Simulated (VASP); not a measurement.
# BaB2 (P1) in VASP: single point with PBE

Aim: the single point of BaB2 with PBE.

Program: VASP 6.6.1. These are calculated values, not measurements. Logs are shortened: lines on timing, memory, paths and dates and some standing lists are left out, and cuts for length are marked.

## Step 1: The cell of the first run

The typed cell holds 3 atoms: a = 3.261 Å, b = 3.240 Å, c = 5.008 Å, α = 90.72°, β = 90.51°, γ = 118.54°.

## Step 2: Single point, PBE (atoms moved at random and the cell strained at random)

INCAR

```
ALGO = Normal
EDIFF = 1E-6
ENCUT = 520
GGA = PE
ISIF = 2
ISMEAR = 0
LASPH = True
LCHARG = True
LELF = True
LREAL = False
LVHAR = True
LWAVE = False
NBANDS = 15
NELM = 100
PREC = Accurate
SIGMA = 0.05
```

KPOINTS

```
k-points
0
Gamma
  12 12 8
```

POSCAR

```
BaB2
1.0
    3.2610755139      0.0475189197     -0.0143345821
   -1.5893851653      2.8238655752     -0.0203552124
   -0.0219217317     -0.0486012149      5.0072195846
Ba B
1 2
Direct
    0.0193765071     -0.0377431868      0.0020437886
    0.3177473034      0.6846231113      0.4997173331
    0.6628761894      0.3531200755      0.4982388782
```

Potentials or basis: VASP PAW PBE potentials, release 64 (Ba_sv, B).

Started as:

```bash
$ cat potpaw_PBE.64/Ba_sv/POTCAR potpaw_PBE.64/B/POTCAR > POTCAR
$ mpirun -np 1 vasp_std > vasp.out
```

OUTCAR:

```text
EDIFF = 1E-6
   ENCUT = 520
   GGA = PE
   ISIF = 2
   ISMEAR = 0
   LASPH = True
   LREAL = False
   NELM = 100
   PREC = Accurate

 ion  position               nearest neighbor table
   1  0.019  0.962  0.002-   2 2.97   2 2.98   3 3.04   3 3.07   3 3.08   3 3.16   2 3.20   2 3.20
                             2 3.23   3 3.24   3 3.28   2 3.28
   2  0.318  0.685  0.500-   3 1.88   3 1.89   3 1.91   1 2.97   1 2.98   1 3.20   1 3.20   1 3.23
                             1 3.28
   3  0.663  0.353  0.498-   2 1.88   2 1.89   2 1.91   1 3.04   1 3.07   1 3.08   1 3.16   1 3.24
                             1 3.28

  LATTYP: Found a triclinic cell.
 ALAT       =     3.3227399719
 B/A-ratio  =     0.9815553539
 C/A-ratio  =     1.5070404164
 COS(alpha) =     0.0089135828
 COS(beta)  =     0.0210292856
 COS(gamma) =     0.5156843182

  Lattice vectors:

 A1 = (   1.6716903486,   2.8713844949,  -0.0346897945)
 A2 = (   3.2610755139,   0.0475189197,  -0.0143345821)
 A3 = (   0.0219217317,   0.0486012149,  -5.0072195846)

Analysis of symmetry for initial positions (statically):
=====================================================================
 Subroutine PRICEL returns:
 Original cell was already a primitive cell.

 Routine SETGRP: Setting up the symmetry group for a
 triclinic supercell.

 Subroutine GETGRP returns: Found  1 space group operations
 (whereof  1 operations were pure point group operations)
 out of a pool of  2 trial point group operations.

The static configuration has the point symmetry C_1 .

Analysis of symmetry for dynamics (positions and initial velocities):
=====================================================================
 Subroutine PRICEL returns:
 Original cell was already a primitive cell.

 Routine SETGRP: Setting up the symmetry group for a
 triclinic supercell.

 Subroutine GETGRP returns: Found  1 space group operations
 (whereof  1 operations were pure point group operations)
 out of a pool of  2 trial point group operations.

The dynamic configuration has the point symmetry C_1 .

 Subroutine INISYM returns: Found  1 space group operations
 (whereof  1 operations are pure point group operations),
 and found     1 'primitive' translations

----------------------------------------------------------------------------------------

                                     Primitive cell

  volume of cell :      46.4837

  direct lattice vectors                    reciprocal lattice vectors
     3.261075514  0.047518920 -0.014334582     0.304165544  0.171218185  0.002993527
    -1.589385165  2.823865575 -0.020355212    -0.005103751  0.351276325  0.003387224
    -0.021921732 -0.048601215  5.007219585     0.000850012  0.001918159  0.199733972

  length of vectors
     3.261453209  3.240490137  5.007503431     0.349057740  0.351329728  0.199744991

  position of ions in fractional coordinates (direct lattice)
     0.019376507  0.962256813  0.002043789
     0.317747303  0.684623111  0.499717333
     0.662876189  0.353120076  0.498238878

  ion indices of the primitive-cell ions
   primitive index   ion index
                 1           1
                 2           2
                 3           3

----------------------------------------------------------------------------------------

 KPOINTS: k-points

Automatic generation of k-mesh.
 Grid dimensions read from file:
 generate k-points for:   12   12    8

 Generating k-lattice:

  Cartesian coordinates                     Fractional coordinates (reciprocal lattice)
     0.025347129  0.014268182  0.000249461     0.083333333 -0.000000000  0.000000000
    -0.000425313  0.029273027  0.000282269     0.000000000  0.083333333 -0.000000000
     0.000106252  0.000239770  0.024966747    -0.000000000  0.000000000  0.125000000

  Length of vectors
     0.029088145  0.029277477  0.024968124

  Shift w.r.t. Gamma in fractional coordinates (k-lattice)
     0.000000000  0.000000000  0.000000000

 Subroutine IBZKPT returns following result:
 ===========================================

 Found    580 irreducible k-points:

 Following reciprocal coordinates:
            Coordinates               Weight
  0.000000  0.000000  0.000000      1.000000
  0.083333 -0.000000  0.000000      2.000000
  0.166667 -0.000000 -0.000000      2.000000
  0.250000 -0.000000 -0.000000      2.000000
  0.333333 -0.000000  0.000000      2.000000
  0.416667  0.000000  0.000000      2.000000
[... 16 lines left out ...]
  0.250000  0.166667  0.000000      2.000000
  0.333333  0.166667 -0.000000      2.000000
 [... further k-points ...]
   k-points           NKPTS =    580   k-points in BZ     NKDIM =    580   number of bands    NBANDS=     15
   number of dos      NEDOS =    301   number of ions     NIONS =      3
   total plane-waves  NPLWV =  23040
   dimension x,y,z NGX =    24 NGY =   24 NGZ =   40
   dimension x,y,z NGXF=    48 NGYF=   48 NGZF=   80
   ions per type =               1   2
   NGX,Y,Z   is equivalent  to a cutoff of  12.23, 12.31, 13.28 a.u.
   NGXF,Y,Z  is equivalent  to a cutoff of  24.47, 24.63, 26.56 a.u.
 SYSTEM =  unknown system
   PREC   = accura    normal or accurate (medium, high low for compatibility)
   ISTART =      0    job   : 0-new  1-cont  2-samecut
   ICHARG =      2    charge: 1-file 2-atom 10-const
   ISPIN  =      1    spin polarized calculation?
   LNONCOLLINEAR =      F non collinear calculations
   LSORBIT =      F    spin-orbit coupling
   LASPH  =      T    aspherical Exc in radial PAW
   ENCUT  =  520.0 eV  38.22 Ry    6.18 a.u.   6.06  6.03  9.31*2*pi/ulx,y,z
   NELM   =    100;   NELMIN=  2; NELMDL= -5     # of ELM steps
   EDIFF  = 0.1E-05   stopping-criterion for ELM
   LREAL  =      F    real-space projection
   EDIFFG = 0.1E-04   stopping-criterion for IOM
   NSW    =      0    number of steps for IOM
   IBRION =     -1    ionic relax: 0-MD 1-quasi-New 2-CG
   NFREE  =      0    steps in history (QN), initial steepest desc. (CG)
   ISIF   =      2    stress and relaxation
   ISYM   =      2    0-nonsym 1-usesym 2-fastsym
   POTIM  = 0.5000    time-step for ionic-motion
   TEBEG  =    0.0;   TEEND  =   0.0 temperature during run
   PSTRESS=    0.0 pullay stress
   NELECT =      16.0000    total number of electrons
   NUPDOWN=      -1.0000    fix difference up-down
   EMIN   =  10.00;   EMAX   =-10.00  energy-range for DOS
   EFERMI =   0.00;   METHOD = LEGACY
   ISMEAR =     0;   SIGMA  =   0.05  broadening in eV -4-tet -1-fermi 0-gaus
   EFERMI_NEDOS =   21; number of points for ismear=-14 and -15
   IALGO  =     38    algorithm
   IMIX   =      4    mixing-type and parameters
     AMIX     =   0.40;   BMIX     =  1.00
     AMIX_MAG =   1.60;   BMIX_MAG =  1.00
  volume/ion in A,a.u.               =      15.49       104.56
  Fermi-wavevector in a.u.,A,eV,Ry     =   1.147312  2.168105 17.909676  1.316324
  Thomas-Fermi vector in A             =   2.283992
   LORBIT       =      0    0 simple, 1 ext, 2 COOP (PROOUT), +10 PAW based schemes
   GGA     = PE    functional components
   LHFCALC =     F    Hartree Fock is set to
   AEXX    =    0.0000 exact exchange contribution
   IVDW    =     0    specifies the selected vdW correction
   LEPSILON=     F    determine dielectric tensor
   LRPA    =     F    only Hartree local field effects (RPA)
 non-spin polarized calculation
 Gauss-broadening in eV      SIGMA  =   0.05
  energy-cutoff  :      520.00
  volume of cell :       46.48
 maximum number of plane-waves:      1269
   NGX = 13   NGY = 13   NGZ = 19

 number of electron      16.0000000 magnetization

 Free energy of the ion-electron system (eV)
  ---------------------------------------------------
  ext. energy  EPLUGINS =         0.00000000
  ---------------------------------------------------
  free energy    TOTEN  =       -13.95917833 eV

  energy without entropy =      -13.95713637  energy(sigma->0) =      -13.95815735

 E-fermi :   4.4544     XC(G=0): -10.6584

 val. band max:        4.4522039308   @ k =  -0.4167   0.0833   0.3750
 cond. band min:       4.4546498172   @ k =   0.0833  -0.0000   0.2500
 fundamental gap:      0.0024458865
 Fermi energy:         4.4544220648

 k-point     1 :       0.0000    0.0000    0.0000
  band No.  band energies     occupation
      1     -23.8975      2.00000
      2      -9.0919      2.00000
      3      -6.9859      2.00000
      4      -6.8531      2.00000
      5      -5.3142      2.00000
      6       3.6366      2.00000
      7       4.5735      0.00076
      8       4.8720      0.00000
      9       5.4198      0.00000
     10       7.9913      0.00000
     11       8.4500      0.00000
     12      10.8248      0.00000
     13      11.5074      0.00000
     14      11.8090      0.00000
     15      11.8428      0.00000

 k-point     2 :       0.0833   -0.0000    0.0000
  band No.  band energies     occupation
      1     -23.8485      2.00000
      2      -9.0333      2.00000
      3      -7.3445      2.00000
      4      -6.9362      2.00000
      5      -5.1724      2.00000
      6       3.5668      2.00000
      7       4.3682      1.98523
      8       4.9325      0.00000
      9       5.3411      0.00000
     10       7.6862      0.00000
     11       8.6316      0.00000
     12      11.0006      0.00000
     13      11.3604      0.00000
     14      11.6218      0.00000
     15      11.9980      0.00000
[... 365 lines left out ...]
      3      -8.3368      2.00000
      4      -8.2629      2.00000
      5      -3.3358      2.00000
      6       0.8945      2.00000
      7       2.6032      2.00000
      8       2.7080      2.00000
      9       6.1772      0.00000
     10       6.3848      0.00000
     11       8.6193      0.00000
     12      11.2390      0.00000
     13      12.2022      0.00000
     14      13.2081      0.00000
     15      13.5405      0.00000

 k-point    24 :       0.3333    0.1667   -0.0000
  band No.  band energies     occupation
      1     -23.0714      2.00000
      2     -10.4920      2.00000
      3      -8.6031      2.00000
      4      -8.0720      2.00000
      5      -2.5094      2.00000
      6      -0.2394      2.00000
      7       2.3345      2.00000
      8       2.4232      2.00000
      9       5.6255      0.00000
     10       5.8601      0.00000
     11      10.3121      0.00000
     12      11.5942      0.00000
     13      12.0362      0.00000
     14      12.8999      0.00000
     15      13.6806      0.00000

 [... further k-points ...]

------------------------ aborting loop because EDIFF is reached ----------------------------------------

  FORCE on cell =-STRESS in cart. coord.  units (eV):
  Direction    XX          YY          ZZ          XY          YZ          ZX
  --------------------------------------------------------------------------------------
  -------------------------------------------------------------------------------------
  Total        0.3508621      0.1767757      0.3411148     -0.5247132      0.2744320      0.1830914
  in kB       12.0933561      6.0930239     11.7573878    -18.0855745      9.4589959      6.3107111
  external PRESSURE =       9.9812559 kB  Pullay stress =       0.0000000 kB

 VOLUME and BASIS-vectors are now :
 -----------------------------------------------------------------------------
  energy-cutoff  :      520.00
  volume of cell :       46.48
      direct lattice vectors                 reciprocal lattice vectors
     3.261075514  0.047518920 -0.014334582     0.304165544  0.171218185  0.002993527
    -1.589385165  2.823865575 -0.020355212    -0.005103751  0.351276325  0.003387224
    -0.021921732 -0.048601215  5.007219585     0.000850012  0.001918159  0.199733972

 POSITION                                       TOTAL-FORCE (eV/Angst)
 -----------------------------------------------------------------------------------
     -1.46625      2.71811     -0.00963        -0.373020      0.325833     -0.056269
     -0.06289      1.92410      2.48370         0.363403     -0.127926     -0.023315
      1.58952      1.00445      2.47810         0.009617     -0.197907      0.079584
 -----------------------------------------------------------------------------------
    total drift:                                0.000089     -0.000095      0.000031

  FREE ENERGIE OF THE ION-ELECTRON SYSTEM (eV)
  ---------------------------------------------------
  free  energy   TOTEN  =       -13.9591783290 eV

  energy  without entropy=      -13.9571363678  energy(sigma->0) =      -13.95815735
```

It took 3.1 min on 1 thread of Intel Xeon Platinum 8488C (Sapphire Rapids), shared host; peak memory 0.48 GiB.

Results:

- Free energy: -13.9592 eV
- Pressure: 1.0 GPa
- Largest force: 0.498 eV/Å
- Band gap on the k mesh: zero (bands 8 and 9 overlap by 2.25 eV)

Forces in eV/Å, atoms in the order of the input:
```
Ba  -0.373  0.326 -0.056
B    0.363 -0.128 -0.023
B    0.010 -0.198  0.080
```

Levels at points of the mesh, in eV from the Fermi level:
| k point | band 4 | band 5 | band 6 | band 7 | band 8 | band 9 | band 10 | band 11 | band 12 | band 13 |
| --- | --- | --- | --- | --- | --- | --- | --- | --- | --- | --- |
| (0.00, 0.00, 0.00) | -11.31 | -9.77 | -0.82 | 0.12 | 0.42 | 0.97 | 3.54 | 4.00 | 6.37 | 7.05 |
| (0.50, 0.00, 0.00) | -12.22 | -6.44 | -5.94 | -2.51 | -1.23 | -0.14 | 2.69 | 5.70 | 6.00 | 8.04 |
| (0.00, 0.50, 0.00) | -12.29 | -6.47 | -5.79 | -2.51 | -1.26 | -0.35 | 2.76 | 5.52 | 5.79 | 7.96 |
| (0.50, 0.50, 0.00) | -12.43 | -6.35 | -5.71 | -2.41 | -1.22 | -0.89 | 2.66 | 4.89 | 5.44 | 7.99 |
| (0.00, 0.00, 0.50) | -11.30 | -8.03 | -3.24 | 0.65 | 0.75 | 1.18 | 2.88 | 3.51 | 5.49 | 5.55 |
| (0.50, 0.00, 0.50) | -12.20 | -7.30 | -4.94 | -1.32 | -1.07 | 0.64 | 2.68 | 3.18 | 4.92 | 8.09 |
| (0.00, 0.50, 0.50) | -12.28 | -7.28 | -4.83 | -1.39 | -1.26 | 0.57 | 2.87 | 3.23 | 4.83 | 7.83 |
| (0.50, 0.50, 0.50) | -12.50 | -7.10 | -4.87 | -1.69 | -1.54 | 0.66 | 3.13 | 3.36 | 4.63 | 7.16 |

Caveat: the cell differs from its parent crystal (atoms moved at random and the cell strained at random); spin-orbit coupling is left out, which moves the levels of the heavy elements.
